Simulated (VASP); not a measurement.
Write the native input for VASP 6.6.1 that does the following.

```yaml
Task: single point
Functional: HSE06
Potentials_or_basis: VASP PAW PBE potentials, release 64 (Sr_sv, O)
Cutoff: 520 eV
k_mesh: 6 × 6 × 6
Occupations: gaussian, width 0.01 eV
Spin: no spin polarisation
Dipole_correction: no
Grid_for_exact_exchange_PRECFOCK: Normal
Further_INCAR_settings: ALGO = Normal; EDIFF = 1e-06; NBANDS = 15
Share_of_exact_exchange: 0.25
Screening_parameter: 0.2079 1/Å
```

Crystal: SrO.

```
CELL_PARAMETERS angstrom
0.00000 2.68309 2.52993
2.68309 0.00000 2.52993
2.68309 2.68309 0.00000
ATOMIC_POSITIONS crystal
Sr 0.00000 0.00000 0.00000
O 0.50000 0.50000 0.50000
```

This cell differs from its parent crystal: epitaxial xy strain +4.0%.

One way to write it, as run:

POSCAR

```
SrO
1.0
    0.0000000000      2.6830880189      2.5299257842
    2.6830880189      0.0000000000      2.5299257842
    2.6830880189      2.6830880189      0.0000000000
Sr O
1 1
Direct
    0.0000000000      0.0000000000      0.0000000000
    0.5000000000      0.5000000000      0.5000000000
```

INCAR.step1

```
ALGO = Normal
EDIFF = 1E-5
ENCUT = 520
GGA = PE
ISIF = 2
ISMEAR = 0
LASPH = T
LCHARG = F
LREAL = F
LWAVE = T
NBANDS = 15
NELM = 100
PREC = Accurate
SIGMA = 0.01
```

INCAR.step2

```
ALGO = Normal
EDIFF = 1E-6
ENCUT = 520
GGA = PE
HFSCREEN = 0.2079
ISIF = 2
ISMEAR = 0
ISTART = 1
LASPH = T
LCHARG = F
LHFCALC = T
LREAL = F
LWAVE = F
NBANDS = 15
NELM = 100
PREC = Accurate
PRECFOCK = Normal
SIGMA = 0.01
```

KPOINTS

```
k-points
0
Gamma
  6 6 6
```

Potentials or basis: VASP PAW PBE potentials, release 64 (Sr_sv, O).

Launch:

```console
$ cat potpaw_PBE.64/Sr_sv/POTCAR potpaw_PBE.64/O/POTCAR > POTCAR
$ cp INCAR.step1 INCAR
$ mpirun -np 1 vasp_std > vasp.out
$ cp INCAR.step2 INCAR
$ mpirun -np 1 vasp_std > vasp.out
```

Results of the run:

```json
{"Pressure": "-4.0 GPa", "Band gap on the k mesh": "4.51 eV (least direct gap 4.79 eV)"}
```

Caveat: the cell differs from its parent crystal (epitaxial xy strain +4.0%); the stress differs along the axes, from -6 to -0 GPa; the PAW data sets were made with another functional, which shifts forces and pressure a little.

It took 38 min on 1 thread of AMD EPYC 9R45 96-Core Processor (Zen 5), on a shared host, peak memory 0.26 GiB.
